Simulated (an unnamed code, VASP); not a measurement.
## One calculation of Zr, two programs

The input INCAR:

```
SYSTEM = Zr
ALGO = Normal
EDIFF = 1E-6
ENCUT = 520
GGA = RE
ISIF = 2
ISMEAR = -1
LASPH = .True.
LCHARG = .True.
LELF = .True.
LREAL = .False.
LVHAR = .True.
LWAVE = .False.
NBANDS = 19
NELM = 60
PREC = Accurate
SIGMA = 0.1
```

File KPOINTS:

```
k-points
0
Gamma
  13 13 7
  0 0 0
```

POSCAR

```
Zr
1.0
   -1.7218353316      2.0955088439      1.5346875085
    2.0955088439     -1.7218353316      1.5346875085
    3.4736750281      3.4736750281     -0.8503037862
Zr
2
Direct
    0.0415204800      0.9584795200      0.0000000000
    0.7084795200      0.2915204800      0.5000000000
```

Input for the unnamed code:

```yaml
crystal:
  lattice:
    - [-1.7218353316, 2.0955088439, 1.5346875085]
    - [2.0955088439, -1.7218353316, 1.5346875085]
    - [3.4736750281, 3.4736750281, -0.8503037862]
  atoms:
    - { symbol: Zr, position: [0.04152048, 0.95847952, 0.0] }
    - { symbol: Zr, position: [0.70847952, 0.29152048, 0.5] }
hamiltonian:
  xc: revpbe
  pseudopotentials:
    kind: paw
    paw:
      Zr: "pseudopotentials/Zr.paw"
basis:
  ecutwfc: 420
  fft_grid_basis: typed
kpoints:
  mp_grid: { grid: [13, 13, 7], shift: [0, 0, 0] }
magnetization:
  spin_polarized: false
scf:
  occupations: { method: fermi_dirac, width: 0.1 }
  lower_state_search: "off"
output:
  stress: true
```

Alike in both runs: task single point; functional revPBE; k mesh 13 × 13 × 7; occupations fermi-dirac, width 0.1 eV; no spin polarisation.

```csv
,VASP,unnamed code
version,VASP 6.6.1,unnamed code
potentials or method,"VASP PAW PBE potentials, release 64 (Zr_sv)","plane waves (420 eV) with PAW, scalar-relativistic"
plane-wave cutoff (eV),520,420
valence electrons in the cell,24,24
```

|  | VASP | unnamed code | unnamed code less VASP |
| --- | --- | --- | --- |
| pressure (GPa) | 14.1 | 14.1 | +0.01 |
| traceless stress, the component that is largest in VASP (GPa) | 0.72 | 0.72 | +0.006 |

VASP's potentials were made for PBE, not for revPBE. The functional is the same, so the differences come from potentials, cutoffs and numerics.
